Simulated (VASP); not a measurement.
# LiB4O2 (I4/mmm) in VASP: further runs

Runs on LiB4O2. Level: PBE. Tasks: single point, relaxation of cell and atoms.

All numbers are computed with VASP 6.6.1; they aren't measurements. Logs are shortened: lines on timing, memory, paths and dates and some standing lists are left out, and cuts for length are marked.

**1. The cell of the first run**

The structure is tetragonal, space group I4/mmm (No. 139). The conventional cell has a = 4.049 Å, b = 4.049 Å, c = 10.975 Å, α = 90.00°, β = 90.00°, γ = 90.00°. Within 2.6 Å of Li (site symmetry 4/mmm) lie 6 B at 1.95 to 2.02 Å. Within 2.7 Å of B (site symmetry mmm) lie 2 Li at 2.02 Å. Within 1.6 Å of B (site symmetry 4mm) lie 1 O at 1.23 Å. Within 1.6 Å of O (site symmetry 4mm) lie 1 B at 1.23 Å.

**2. Single point, PBE**

File INCAR:

```
ALGO     = Normal         # electronic algorithm
EDIFF    = 1E-6           # SCF threshold, eV
ENCUT    = 520            # plane-wave cutoff, eV
GGA      = PE             # functional
ISIF     = 2              # what is computed and relaxed
ISMEAR   = 0              # smearing method
LASPH    = T              # aspherical terms in the spheres
LCHARG   = T              # write CHGCAR
LELF     = T              # ELF
LREAL    = F              # projectors in reciprocal space
LVHAR    = T            
LWAVE    = F              # write WAVECAR
NBANDS   = 22             # bands
NELM     = 100            # most SCF steps
PREC     = Accurate       # precision mode
SIGMA    = 0.1            # smearing width, eV
```

File KPOINTS:

```
k-points
0
Gamma
  8 8 8
```

File POSCAR:

```
LiB4O2
1.0
   -2.0246655565      2.0246655565      5.4875429029
    2.0246655565     -2.0246655565      5.4875429029
    2.0246655565      2.0246655565     -5.4875429029
Li B O
1 4 2
Direct
    0.0000000000      0.0000000000      0.0000000000
    0.5000000000      0.0000000000      0.5000000000
    0.0000000000      0.5000000000      0.5000000000
    0.1772893317      0.1772893317      0.0000000000
    0.8227106683      0.8227106683      0.0000000000
    0.2889511794      0.2889511794      0.0000000000
    0.7110488206      0.7110488206      0.0000000000
```

Potentials or basis: VASP PAW PBE potentials, release 64 (Li_sv, B, O).

Launch:

```
> cat potpaw_PBE.64/Li_sv/POTCAR potpaw_PBE.64/B/POTCAR potpaw_PBE.64/O/POTCAR > POTCAR
> mpirun -np 1 vasp_std > vasp.out
```

OUTCAR:

```text
EDIFF = 1E-6
   ENCUT = 520
   GGA = PE
   ISIF = 2
   ISMEAR = 0
   LASPH = T
   LREAL = F
   NELM = 100
   PREC = Accurate

 ion  position               nearest neighbor table
   1  0.000  0.000  0.000-   4 1.95   5 1.95   2 2.02   3 2.02   3 2.02   2 2.02
   2  0.500  0.000  0.500-   1 2.02   1 2.02
   3  0.000  0.500  0.500-   1 2.02   1 2.02
   4  0.177  0.177  0.000-   6 1.23   1 1.95
   5  0.823  0.823  0.000-   7 1.23   1 1.95
   6  0.289  0.289  0.000-   4 1.23
   7  0.711  0.711  0.000-   5 1.23

  LATTYP: Found a body centered tetragonal cell.
 ALAT       =     4.0493311130
 C/A-ratio  =     2.7103453631

  Lattice vectors:

 A1 = (  -2.0246655565,   2.0246655565,   5.4875429029)
 A2 = (   2.0246655565,  -2.0246655565,   5.4875429029)
 A3 = (   2.0246655565,   2.0246655565,  -5.4875429029)

Analysis of symmetry for initial positions (statically):
=====================================================================
 Subroutine PRICEL returns:
 Original cell was already a primitive cell.

 Routine SETGRP: Setting up the symmetry group for a
 body centered tetragonal supercell.

 Subroutine GETGRP returns: Found 16 space group operations
 (whereof 16 operations were pure point group operations)
 out of a pool of 16 trial point group operations.

The static configuration has the point symmetry D_4h.

Analysis of symmetry for dynamics (positions and initial velocities):
=====================================================================
 Subroutine PRICEL returns:
 Original cell was already a primitive cell.

 Routine SETGRP: Setting up the symmetry group for a
 body centered tetragonal supercell.

 Subroutine GETGRP returns: Found 16 space group operations
 (whereof 16 operations were pure point group operations)
 out of a pool of 16 trial point group operations.

The dynamic configuration has the point symmetry D_4h.

 Subroutine INISYM returns: Found 16 space group operations
 (whereof 16 operations are pure point group operations),
 and found     1 'primitive' translations

----------------------------------------------------------------------------------------

                                     Primitive cell

  volume of cell :      89.9797

  direct lattice vectors                    reciprocal lattice vectors
    -2.024665557  2.024665557  5.487542903     0.000000000  0.246954367  0.091115461
     2.024665557 -2.024665557  5.487542903     0.246954367  0.000000000  0.091115461
     2.024665557  2.024665557 -5.487542903     0.246954367  0.246954367  0.000000000

  length of vectors
     6.189642021  6.189642021  6.189642021     0.263227062  0.263227062  0.349246214

  position of ions in fractional coordinates (direct lattice)
     0.000000000  0.000000000  0.000000000
     0.500000000  0.000000000  0.500000000
     0.000000000  0.500000000  0.500000000
     0.177289332  0.177289332  0.000000000
     0.822710668  0.822710668  0.000000000
     0.288951179  0.288951179  0.000000000
     0.711048821  0.711048821  0.000000000

  ion indices of the primitive-cell ions
   primitive index   ion index
                 1           1
                 2           2
                 3           3
                 4           4
                 5           5
                 6           6
                 7           7

----------------------------------------------------------------------------------------

 KPOINTS: k-points

Automatic generation of k-mesh.
 Grid dimensions read from file:
 generate k-points for:    8    8    8

 Generating k-lattice:

  Cartesian coordinates                     Fractional coordinates (reciprocal lattice)
     0.000000000  0.030869296  0.011389433     0.125000000  0.000000000  0.000000000
     0.030869296  0.000000000  0.011389433     0.000000000  0.125000000  0.000000000
     0.030869296  0.030869296  0.000000000     0.000000000  0.000000000  0.125000000

  Length of vectors
     0.032903383  0.032903383  0.043655777

  Shift w.r.t. Gamma in fractional coordinates (k-lattice)
     0.000000000  0.000000000  0.000000000

 Subroutine IBZKPT returns following result:
 ===========================================

 Found     59 irreducible k-points:

 Following reciprocal coordinates:
            Coordinates               Weight
  0.000000  0.000000  0.000000      1.000000
  0.125000  0.000000  0.000000      8.000000
  0.250000  0.000000  0.000000      8.000000
  0.375000  0.000000 -0.000000      8.000000
  0.500000  0.000000  0.000000      4.000000
  0.125000  0.125000  0.000000      8.000000
[... 16 lines left out ...]
  0.250000  0.125000  0.125000     16.000000
  0.375000  0.125000  0.125000      8.000000
 [... further k-points ...]
   k-points           NKPTS =     59   k-points in BZ     NKDIM =     59   number of bands    NBANDS=     22
   number of dos      NEDOS =    301   number of ions     NIONS =      7
   total plane-waves  NPLWV = 110592
   dimension x,y,z NGX =    48 NGY =   48 NGZ =   48
   dimension x,y,z NGXF=    96 NGYF=   96 NGZF=   96
   ions per type =               1   4   2
   NGX,Y,Z   is equivalent  to a cutoff of  12.89, 12.89, 12.89 a.u.
   NGXF,Y,Z  is equivalent  to a cutoff of  25.78, 25.78, 25.78 a.u.
 SYSTEM =  unknown system
   PREC   = accura    normal or accurate (medium, high low for compatibility)
   ISTART =      0    job   : 0-new  1-cont  2-samecut
   ICHARG =      2    charge: 1-file 2-atom 10-const
   ISPIN  =      1    spin polarized calculation?
   LNONCOLLINEAR =      F non collinear calculations
   LSORBIT =      F    spin-orbit coupling
   LASPH  =      T    aspherical Exc in radial PAW
   ENCUT  =  520.0 eV  38.22 Ry    6.18 a.u.  11.51 11.51 11.51*2*pi/ulx,y,z
   NELM   =    100;   NELMIN=  2; NELMDL= -5     # of ELM steps
   EDIFF  = 0.1E-05   stopping-criterion for ELM
   LREAL  =      F    real-space projection
   EDIFFG = 0.1E-04   stopping-criterion for IOM
   NSW    =      0    number of steps for IOM
   IBRION =     -1    ionic relax: 0-MD 1-quasi-New 2-CG
   NFREE  =      0    steps in history (QN), initial steepest desc. (CG)
   ISIF   =      2    stress and relaxation
   ISYM   =      2    0-nonsym 1-usesym 2-fastsym
   POTIM  = 0.5000    time-step for ionic-motion
   TEBEG  =    0.0;   TEEND  =   0.0 temperature during run
   PSTRESS=    0.0 pullay stress
   NELECT =      27.0000    total number of electrons
   NUPDOWN=      -1.0000    fix difference up-down
   EMIN   =  10.00;   EMAX   =-10.00  energy-range for DOS
   EFERMI =   0.00;   METHOD = LEGACY
   ISMEAR =     0;   SIGMA  =   0.10  broadening in eV -4-tet -1-fermi 0-gaus
   EFERMI_NEDOS =   21; number of points for ismear=-14 and -15
   IALGO  =     38    algorithm
   IMIX   =      4    mixing-type and parameters
     AMIX     =   0.40;   BMIX     =  1.00
     AMIX_MAG =   1.60;   BMIX_MAG =  1.00
  volume/ion in A,a.u.               =      12.85        86.74
  Fermi-wavevector in a.u.,A,eV,Ry     =   1.096010  2.071159 16.343839  1.201238
  Thomas-Fermi vector in A             =   2.232344
   LORBIT       =      0    0 simple, 1 ext, 2 COOP (PROOUT), +10 PAW based schemes
   GGA     = PE    functional components
   LHFCALC =     F    Hartree Fock is set to
   AEXX    =    0.0000 exact exchange contribution
   IVDW    =     0    specifies the selected vdW correction
   LEPSILON=     F    determine dielectric tensor
   LRPA    =     F    only Hartree local field effects (RPA)
 non-spin polarized calculation
 Gauss-broadening in eV      SIGMA  =   0.10
  energy-cutoff  :      520.00
  volume of cell :       89.98
 maximum number of plane-waves:      2461
 NGX is ok and might be reduce to    48

 number of electron      27.0000002 magnetization

 Free energy of the ion-electron system (eV)
  ---------------------------------------------------
  ext. energy  EPLUGINS =         0.00000000
  ---------------------------------------------------
  free energy    TOTEN  =       -32.77655032 eV

  energy without entropy =      -32.77237648  energy(sigma->0) =      -32.77446340

 E-fermi :   0.7041     XC(G=0):  -9.0146

 val. band max:        0.6991871610   @ k =   0.5000   0.5000   0.3750
 cond. band min:       0.7393626674   @ k =  -0.2500  -0.2500   0.2500
 fundamental gap:      0.0401755064
 Fermi energy:         0.7040896167

 k-point     1 :       0.0000    0.0000    0.0000
  band No.  band energies     occupation
      1     -42.9248      2.00000
      2     -18.7689      2.00000
      3     -18.1340      2.00000
      4      -6.9252      2.00000
      5      -5.4799      2.00000
      6      -3.8576      2.00000
[... 14 lines left out ...]
     21       6.6665      0.00000
     22       6.7758      0.00000

 k-point     2 :       0.1250    0.0000    0.0000
  band No.  band energies     occupation
      1     -42.9248      2.00000
      2     -18.7437      2.00000
      3     -18.1571      2.00000
      4      -6.8643      2.00000
      5      -5.3680      2.00000
      6      -3.9416      2.00000
[... 14 lines left out ...]
     21       6.4595      0.00000
     22       6.9804      0.00000

 k-point     3 :       0.2500    0.0000    0.0000
  band No.  band energies     occupation
      1     -42.9248      2.00000
      2     -18.6731      2.00000
      3     -18.2235      2.00000
      4      -6.6668      2.00000
      5      -5.0668      2.00000
      6      -4.3312      2.00000
[... 14 lines left out ...]
     21       6.3123      0.00000
     22       7.1335      0.00000

 k-point     4 :       0.3750    0.0000   -0.0000
  band No.  band energies     occupation
      1     -42.9248      2.00000
      2     -18.5679      2.00000
      3     -18.3243      2.00000
      4      -6.3046      2.00000
      5      -5.0579      2.00000
      6      -4.6610      2.00000
[... 14 lines left out ...]
     21       6.2531      0.00000
     22       7.1937      0.00000

 k-point     5 :       0.5000    0.0000    0.0000
  band No.  band energies     occupation
      1     -42.9247      2.00000
      2     -18.4460      2.00000
      3     -18.4444      2.00000
      4      -5.7807      2.00000
      5      -5.7422      2.00000
      6      -4.2653      2.00000
[... 14 lines left out ...]
     21       6.2423      0.00000
     22       7.2051      0.00000

 k-point     6 :       0.1250    0.1250    0.0000
  band No.  band energies     occupation
      1     -42.9248      2.00000
      2     -18.7201      2.00000
      3     -18.1781      2.00000
      4      -6.8410      2.00000
      5      -5.1808      2.00000
      6      -3.9872      2.00000
[... 14 lines left out ...]
     21       6.3759      0.00000
     22       7.1957      0.00000

 k-point     7 :       0.2500    0.1250    0.0000
  band No.  band energies     occupation
      1     -42.9248      2.00000
      2     -18.6537      2.00000
      3     -18.2386      2.00000
      4      -6.6573      2.00000
      5      -4.8482      2.00000
      6      -4.3039      2.00000
[... 324 lines left out ...]
      6      -4.5504      2.00000
[... 14 lines left out ...]
     21       7.1615      0.00000
     22       7.4287      0.00000

 k-point    21 :       0.5000    0.5000    0.0000
  band No.  band energies     occupation
      1     -42.9248      2.00000
      2     -18.4239      2.00000
      3     -18.4225      2.00000
      4      -5.3476      2.00000
      5      -4.7107      2.00000
      6      -4.6381      2.00000
[... 14 lines left out ...]
     21       7.3431      0.00000
     22       7.5303      0.00000

 k-point    22 :       0.1250    0.1250    0.1250
  band No.  band energies     occupation
      1     -42.9248      2.00000
      2     -18.6008      2.00000
      3     -18.2818      2.00000
      4      -6.3460      2.00000
      5      -4.8653      2.00000
      6      -4.2767      2.00000
[... 14 lines left out ...]
     21       6.7966      0.00000
     22       7.1724      0.00000

 k-point    23 :       0.2500    0.1250    0.1250
  band No.  band energies     occupation
      1     -42.9248      2.00000
      2     -18.5228      2.00000
      3     -18.3498      2.00000
      4      -6.0071      2.00000
      5      -4.8707      2.00000
      6      -4.5732      2.00000
[... 14 lines left out ...]
     21       6.8202      0.00000
     22       7.2259      0.00000

 k-point    24 :       0.3750    0.1250    0.1250
  band No.  band energies     occupation
      1     -42.9248      2.00000
      2     -18.4350      2.00000
      3     -18.4335      2.00000
      4      -5.5113      2.00000
      5      -5.4993      2.00000
      6      -4.4121      2.00000
[... 14 lines left out ...]
     21       6.7591      0.00000
     22       7.2931      0.00000

 [... further k-points ...]
[... 5 lines left out ...]
  --------------------------------------------------------------------------------------
  -------------------------------------------------------------------------------------
  Total        0.0290411      0.0290411      0.2117567      0.0000000     -0.0000000      0.0000000
  in kB        0.5171059      0.5171059      3.7705375      0.0000000     -0.0000000      0.0000000
  external PRESSURE =       1.6015831 kB  Pullay stress =       0.0000000 kB

 VOLUME and BASIS-vectors are now :
 -----------------------------------------------------------------------------
  energy-cutoff  :      520.00
  volume of cell :       89.98
      direct lattice vectors                 reciprocal lattice vectors
    -2.024665557  2.024665557  5.487542903     0.000000000  0.246954367  0.091115461
     2.024665557 -2.024665557  5.487542903     0.246954367  0.000000000  0.091115461
     2.024665557  2.024665557 -5.487542903     0.246954367  0.246954367  0.000000000

 POSITION                                       TOTAL-FORCE (eV/Angst)
 -----------------------------------------------------------------------------------
      0.00000      0.00000      0.00000        -0.000000     -0.000000     -0.000000
      0.00000      2.02467      0.00000        -0.000000     -0.000000     -0.000000
      2.02467      0.00000      0.00000        -0.000000     -0.000000     -0.000000
      0.00000      0.00000      1.94577         0.000000      0.000000     -0.068650
      0.00000      0.00000      9.02932        -0.000000     -0.000000      0.068650
      0.00000      0.00000      3.17126         0.000000      0.000000      0.090951
      0.00000      0.00000      7.80382        -0.000000     -0.000000     -0.090951
 -----------------------------------------------------------------------------------
    total drift:                                0.000000      0.000000     -0.000000

  FREE ENERGIE OF THE ION-ELECTRON SYSTEM (eV)
  ---------------------------------------------------
  free  energy   TOTEN  =       -32.7765503248 eV

  energy  without entropy=      -32.7723764795  energy(sigma->0) =      -32.77446340
```

Run time: 1.8 min. Hardware: 1 thread of Intel Xeon 6975P-C (Granite Rapids), shared host; peak memory 0.37 GiB.

What came out:

```
Free energy            : -32.7766 eV
Largest force          : 0.091 eV/Å
Band gap on the k mesh : zero (an odd number of electrons rules out a gap without spin polarisation)
```

Forces in eV/Å, atoms in the order of the input:
```
Li   0.000  0.000  0.000
B    0.000  0.000  0.000
B    0.000  0.000  0.000
B    0.000  0.000 -0.069
B    0.000  0.000  0.069
O    0.000  0.000  0.091
O    0.000  0.000 -0.091
```

Caveat: the cutoff is under 1.25 times the usual one of these potentials, so pressure, stress and relaxed cells hold a basis-set (Pulay) error; an odd number of electrons without spin polarisation forces a metal; a magnetic or distorted state may lie lower.

**3. Single point, PBE**

This run uses another cell than the first one, of 8.83 Å³/atom.

File INCAR:

```
SYSTEM = LiB4O2
ALGO = Normal ; EDIFF = 1E-6
ENCUT = 520 ; GGA = PE
ISIF = 2 ; ISMEAR = 0
LASPH = .True. ; LCHARG = .False.
LREAL = .False. ; LWAVE = .False.
NBANDS = 22 ; NELM = 100
PREC = Accurate ; SIGMA = 0.1
```

File KPOINTS:

```
k-points
0
Gamma
  12 12 12
  0 0 0
```

File POSCAR:

```
LiB4O2
1.0
   -2.1858729483      2.1858729483      3.2325601124
    2.1858729483     -2.1858729483      3.2325601124
    2.1858729483      2.1858729483     -3.2325601124
Li B O
1 4 2
Direct
    0.0000000000      0.0000000000      0.0000000000
    0.5000000000      0.0000000000      0.5000000000
    0.0000000000      0.5000000000      0.5000000000
    0.7500000000      0.2500000000      0.5000000000
    0.2500000000      0.7500000000      0.5000000000
    0.2774355021      0.2774355021      0.0000000000
    0.7225644979      0.7225644979      0.0000000000
```

Potentials or basis: VASP PAW PBE potentials, release 64 (Li_sv, B, O).

Launch:

```
> cat potpaw_PBE.64/Li_sv/POTCAR potpaw_PBE.64/B/POTCAR potpaw_PBE.64/O/POTCAR > POTCAR
> mpirun -np 1 vasp_std > vasp.out
```

Run time: 87 s. Hardware: 1 thread of Intel Xeon 6975P-C (Granite Rapids), shared host; peak memory 0.32 GiB.

Results (log left out):

```yaml
Free_energy: -35.1353 eV
Largest_force: 0.040 eV/Å
Band_gap_on_the_k_mesh: zero (an odd number of electrons rules out a gap without spin polarisation)
```

Forces on the atoms (eV/Å):
```
Li   0.000  0.000  0.000
B    0.000  0.000  0.000
B    0.000  0.000  0.000
B    0.000  0.000  0.000
B    0.000  0.000  0.000
O    0.000  0.000  0.040
O    0.000  0.000 -0.040
```

Levels at points of the mesh, in eV from the Fermi level:
| k point | band 11 | band 12 | band 13 | band 14 | band 15 | band 16 |
| --- | --- | --- | --- | --- | --- | --- |
| (0.00, 0.00, 0.00) | -3.63 | -2.77 | -1.05 | -1.05 | -0.85 | 2.99 |
| (0.50, 0.00, 0.00) | -1.94 | -1.29 | -1.13 | 0.37 | 0.62 | 0.80 |
| (0.50, 0.50, 0.00) | -2.13 | -1.85 | -1.10 | -0.18 | 0.65 | 1.97 |
| (0.50, 0.50, 0.50) | -2.86 | -1.96 | -1.37 | 1.28 | 1.28 | 3.47 |

Caveat: the cutoff is under 1.25 times the usual one of these potentials, so pressure, stress and relaxed cells hold a basis-set (Pulay) error; an odd number of electrons without spin polarisation forces a metal; a magnetic or distorted state may lie lower.

(Continued in part 2 of 2.)

The gap in the log of VASP goes by the Fermi energy; the results here count the filled bands.